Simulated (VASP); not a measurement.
Here is a VASP 6.6.1 calculation.

File INCAR:

```
ALGO = Fast
EDIFF = 1E-6
ENCUT = 520
GGA = PE
ISIF = 2
ISMEAR = 0
LASPH = T
LCHARG = F
LREAL = F
LWAVE = F
NBANDS = 26
NELM = 100
PREC = Accurate
SIGMA = 0.1
```

Contents of KPOINTS:

```
k-points
0
Gamma
  6 6 6
```

POSCAR

```
Tl
1.0
    5.8199975130      0.0000000000      0.0000000000
   -2.9099987565      5.0402656962      0.0000000000
    0.0000000000      0.0000000000      3.5679115188
Tl
3
Direct
    0.0000000000      0.0000000000      0.0000000000
    0.3333333333      0.6666666667      0.5000000000
    0.6666666667      0.3333333333      0.5000000000
```

Potentials or basis: VASP PAW PBE potentials, release 64 (Tl_d).

Run with:

```sh
$ cat potpaw_PBE.64/Tl_d/POTCAR > POTCAR
$ mpirun -np 1 vasp_std > vasp.out
```

(1) What does it give for the band gap on the k mesh?

(2) What does it give for the pressure?

Answers

(1) zero (an odd number of electrons rules out a gap without spin polarisation).

(2) -2.1 GPa.

Caveat: spin-orbit coupling is left out, which moves the levels of the heavy elements.

Time and hardware: the PBE single point behind this (3 atoms in its input) took 24 s on one MPI rank of Intel Xeon 6975P-C (Granite Rapids). The host was shared with other jobs, which can slow a run.
